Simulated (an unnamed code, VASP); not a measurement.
## Cu: VASP beside the unnamed code

```
Cu
1.0
     1.15151   -4.06664    0.00000
     1.15151    4.06664    0.00000
     0.00000    0.00000    2.53435
Cu
2
Cartesian
  1.1515 2.9780 0.6336
  1.1515 -2.9780 1.9008
```

Change from the starting cell: volume 11.868 Å^3 an atom, stretch along a over the lengths across it, relative to the relaxed cell 0.9230.

Alike in both runs: task single point; functional PBEsol; k mesh 22 × 22 × 20; occupations gaussian, width 0.15 eV; no spin polarisation.

|  | VASP | unnamed code |
| --- | --- | --- |
| version | VASP 6.6.1 | unnamed code |
| potentials or method | VASP PAW PBE potentials, release 64 (Cu) | scalar-relativistic, plane waves, PAW |
| plane-wave cutoff (eV) | 520 | 520 |
| valence electrons in the cell | 22 | 38 |

```tsv
	VASP	unnamed code	unnamed code less VASP
gap on the k mesh at the Fermi level (eV)	none	none	-
pressure (GPa)	1.7	1.1	-0.58
traceless stress, the component that is largest in VASP (GPa)	16.37	16.48	+0.109
rms of the force components (eV/Å)	0.093	0.090	-0.0039
```

VASP's potentials were made for PBE, not for PBEsol, and the unnamed code warns of the same on its side. Atom by atom the forces differ by 0.004 eV/Å (rms over components). A gap of «none» marks a metal or a gap that the smearing closes. VASP's potentials hold 22 valence electrons a cell and the unnamed code's 38, so a difference there can come from the potentials and not from the codes.

Run times:

|  | VASP | unnamed code |
| --- | --- | --- |
| wall time | not given | 73 s |
| run on | 1 core | 2 threads |
| processor | Intel Xeon 6975P-C (Granite Rapids) | Arm Neoverse N1 |
| launch command | `mpirun -np 1 vasp_std > vasp.out` | `dft run input.yaml --threads 2 --pin off --max-ram 4096MiB --backend cpu --events-out ev --progress --plain --runs-dir out` |

Each run was timed once on a shared host, so it is rough. A time includes anything else that the run computed. The unnamed code was a development build.
